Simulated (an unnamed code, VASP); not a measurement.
**Two plane-wave programs on NbSi**

Contents of INCAR:

```
ALGO = Normal
EDIFF = 1E-6
EDIFFG = -0.04
ENCUT = 600
GGA = PE
IBRION = 2
ISIF = 3
ISMEAR = 0
LASPH = True
LCHARG = False
LREAL = False
LWAVE = False
NELM = 60
NSW = 90
PREC = Accurate
SIGMA = 0.1
```

KPOINTS

```
k-points
0
Gamma
  6 6 6
```

The input POSCAR:

```
NbSi
1.0
    2.8492878000      0.0000000000      0.0000000000
    0.0000000000      2.8492878000      0.0000000000
    0.0000000000      0.0000000000      2.8492878000
Nb Si
1 1
Direct
    0.0000000000      0.0000000000      0.0000000000
    0.5000000000      0.5000000000      0.5000000000
```

Input for the unnamed code:

```yaml
crystal:
  lattice:
    - [2.8492878, 0.0, 0.0]
    - [0.0, 2.8492878, 0.0]
    - [0.0, 0.0, 2.8492878]
  atoms:
    - { symbol: Nb, position: [0.0, 0.0, 0.0] }
    - { symbol: Si, position: [0.5, 0.5, 0.5] }
basis:
  ecutwfc: 420
kpoints:
  mp_grid: { grid: [6, 6, 6] }
hamiltonian:
  xc: pbe
scf:
  occupations: { method: gaussian, width: 0.1 }
  lower_state_search: "off"
output:
  forces: true
  stress: true
  eigenvalues: true
relax:
  adjacent_minimum: "off"
  f_tol: 0.04
  max_steps: 70
  cell: { stress_tol: 0.4 }
```

Alike in both runs: task relaxation of cell and atoms; functional PBE; k mesh 6 × 6 × 6; occupations gaussian, width 0.1 eV; no spin polarisation.

|  | VASP | unnamed code |
| --- | --- | --- |
| version | VASP 6.6.1 | unnamed code |
| potentials or method | VASP PAW PBE potentials, release 64 (Nb_sv, Si), cutoff 600 eV | scalar-relativistic, plane waves, PAW |
| valence electrons in the cell | 17 | 17 |

|  | VASP | unnamed code | unnamed code less VASP |
| --- | --- | --- | --- |
| gap on the k mesh at the Fermi level, each at its own relaxed structure (eV) | none | none | - |
| relaxed volume (Å³/atom) | 15.72 | 15.72 | +0.001 |
| relaxed cell length with the largest relative difference (Å) | 3.156 | 3.156 | +0.0001 |

A gap of «none» marks a metal or a gap that the smearing closes.

The k mesh is coarse, so the values compare programs but aren't converged. Noted on VASP's run: the volume moved by over 15 %.

Run times:

|  | unnamed code | VASP |
| --- | --- | --- |
| wall time | 3.9 s | not given |
| run on | 1 thread | 1 core |
| processor | Arm Neoverse V1 | Intel Xeon 8259CL |
| launch command | `dft run input.yaml --threads 1 --pin off --max-ram 2048MiB --backend cpu --events-out ev --progress --plain --runs-dir out` | `mpirun -np 1 vasp_std > vasp.out` |

Each time is that of a single run on a host shared with other jobs, which can slow it. The unnamed code's time covers its whole relaxation, of 6 steps. The unnamed code was a development build.
